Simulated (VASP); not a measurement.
Input of a VASP 6.6.1 run:

The input INCAR:

```
SYSTEM = Bi2Se3
ALGO = Normal ; EDIFF = 1E-6
ENCUT = 520 ; GGA = PE
ISIF = 2 ; ISMEAR = -1
LASPH = .TRUE. ; LCHARG = .TRUE.
LELF = .TRUE. ; LREAL = .FALSE.
LVHAR = .TRUE. ; LWAVE = .FALSE.
NBANDS = 32 ; NELM = 80
PREC = Accurate ; SIGMA = 0.05
```

KPOINTS

```
k-points
0
G
  14 14 14
  0 0 0
```

The input POSCAR:

```
Bi2Se3
1.0
    1.9517726906      1.1268564883      9.0813018078
   -1.9517726906      1.1268564883      9.0813018078
    0.0000000000     -2.2537129767      9.0813018078
Bi Se
2 3
Direct
    0.5971229191      0.5971229191      0.5971229191
    0.4028770809      0.4028770809      0.4028770809
    0.7961805457      0.7961805457      0.7961805457
    0.2038194543      0.2038194543      0.2038194543
    0.0000000000      0.0000000000      0.0000000000
```

Potentials or basis: VASP PAW PBE potentials, release 64 (Bi_d, Se).

Command:

```console
$ cat potpaw_PBE.64/Bi_d/POTCAR potpaw_PBE.64/Se/POTCAR > POTCAR
$ mpirun -np 1 vasp_std > vasp.out
```

Q: Estimate the band gap on the k mesh.

A: 0.04 eV.

Q: What does it give for the pressure?

A: 14.2 GPa.

Q: Predict the largest force.

A: 0.019 eV/Å.

Forces on the atoms (eV/Å):
```
Bi   0.000  0.000  0.019
Bi   0.000  0.000 -0.019
Se   0.000  0.000  0.013
Se   0.000  0.000 -0.013
Se   0.000  0.000  0.000
```

Caveat: the cell stands under pressure; the smearing spreads over this small gap; spin-orbit coupling is left out, which moves the levels of the heavy elements. A k mesh can miss the band edges.

The PBE single point behind this (5 atoms in its input) took 46 min of wall time on one MPI rank of AMD EPYC 9R45 (Zen 5). The host was shared with other jobs.
